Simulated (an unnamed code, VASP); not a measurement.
# Two plane-wave programs on EuS

```
CELL_PARAMETERS angstrom
0.00000 2.97850 2.97850
5.95700 2.97850 2.97850
5.95700 5.95700 0.00000
ATOMIC_POSITIONS crystal
Eu 0.50000 0.50000 0.00000
Eu 0.50000 0.50000 0.50000
S 0.00000 0.00000 0.00000
S 0.00000 0.00000 0.50000
```

Alike in both runs: task single point; functional LDA; k mesh 8 × 8 × 4; occupations gaussian, width 0.05 eV; collinear spin; Hubbard terms Eu f U = 7.0 eV.

|  | VASP | unnamed code |
| --- | --- | --- |
| version | VASP 6.6.1 | unnamed code |
| potentials or method | VASP PAW PBE potentials, release 64 (Eu, S) | scalar-relativistic, plane waves, PAW |
| plane-wave cutoff (eV) | 600 | 420 |
| valence electrons in the cell | 46 | 46 |

The unnamed code gave:

* gap on the k mesh at the Fermi level (eV): 1.21
* least direct gap on the mesh (eV): 1.21
* pressure (GPa): -3.8
* net moment per atom (μB): 0.00
* size of the moment on the site where the two differ most (μB): 6.86

Estimate VASP's values.

gap on the k mesh at the Fermi level (eV): 0.89; least direct gap on the mesh (eV): 0.89; pressure (GPa): -3.2; net moment per atom (μB): 0.00; size of the moment on the site where the two differ most (μB): 6.75.

VASP's potentials were made for PBE, not for LDA. LDA's correlation is that of Perdew and Zunger in VASP and of Perdew and Wang (1992) in the unnamed code. Site moments also hang on the region over which each program counts them. The programs project onto different local orbitals, so the same U acts differently, and such runs can settle in different states. The unnamed code's warnings: stability check not made.

Neither program's run includes spin-orbit coupling.

How long it took:

- unnamed code: 2.8 s of wall time on 4 threads of an Intel Xeon 6975P-C (Granite Rapids), started by `dft run input.yaml --threads 4 --pin off --max-ram 9216MiB --backend cpu --events-out ev --progress --plain --runs-dir out`.

Each run was timed once on a shared host, so it is rough. A time includes anything else that the run computed. The unnamed code was a development build.
